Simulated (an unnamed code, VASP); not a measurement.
Bi3Br2: VASP beside the unnamed code

```
Bi Br
1.0
     6.47230    0.00000    0.00000
    -3.23615    5.60518    0.00000
     0.00000    0.00000    8.96946
Bi Br
3 2
Cartesian
  3.2362 0.1040 0.0000
  4.7642 2.7506 0.0000
  1.7081 2.7506 0.0000
  0.0000 3.7368 2.5239
  0.0000 3.7368 6.4455
```

Alike in both runs: functional PBE; k mesh 6 × 6 × 4; occupations gaussian, width 0.1 eV; no spin polarisation.

The unnamed code relaxed the structure, and its values are those at the end. VASP's run is a single point on that final structure, the one shown.

|  | VASP | unnamed code |
| --- | --- | --- |
| version | VASP 6.6.1 | unnamed code |
| potentials or method | VASP PAW PBE potentials, release 64 (Bi_d, Br) | scalar-relativistic, plane waves, PAW |
| plane-wave cutoff (eV) | 520 | 420 |
| valence electrons in the cell | 59 | 59 |

|  | VASP | unnamed code | unnamed code less VASP |
| --- | --- | --- | --- |
| gap on the k mesh at the Fermi level (eV) | none | none | - |
| pressure (GPa) | 0.0 | 0.0 | +0.02 |
| rms of the force components (eV/Å) | 0.004 | 0.001 | -0.0029 |

A gap of «none» marks a metal or a gap that the smearing closes. With one functional, cell and mesh, what is left measures potentials, basis and numerics. The unnamed code's warnings: xc potential rough in thin density.

Spin-orbit coupling is off throughout.

Run times:

|  | VASP | unnamed code |
| --- | --- | --- |
| wall time | not given | 77 s |
| run on | 1 core | 1 thread |
| processor | AMD EPYC 9R45 (Zen 5) | Intel Xeon 6975P-C (Granite Rapids) |
| launch command | `mpirun -np 1 vasp_std > vasp.out` | `dft run input.yaml --threads 1 --pin off --max-ram 2560MiB --backend cpu --events-out ev --progress --plain --runs-dir out` |

Each time is that of a single run on a shared host, so it is rough. The unnamed code's time covers its whole relaxation, of 7 steps. The unnamed code was a development build. These times show the scale of the cost.
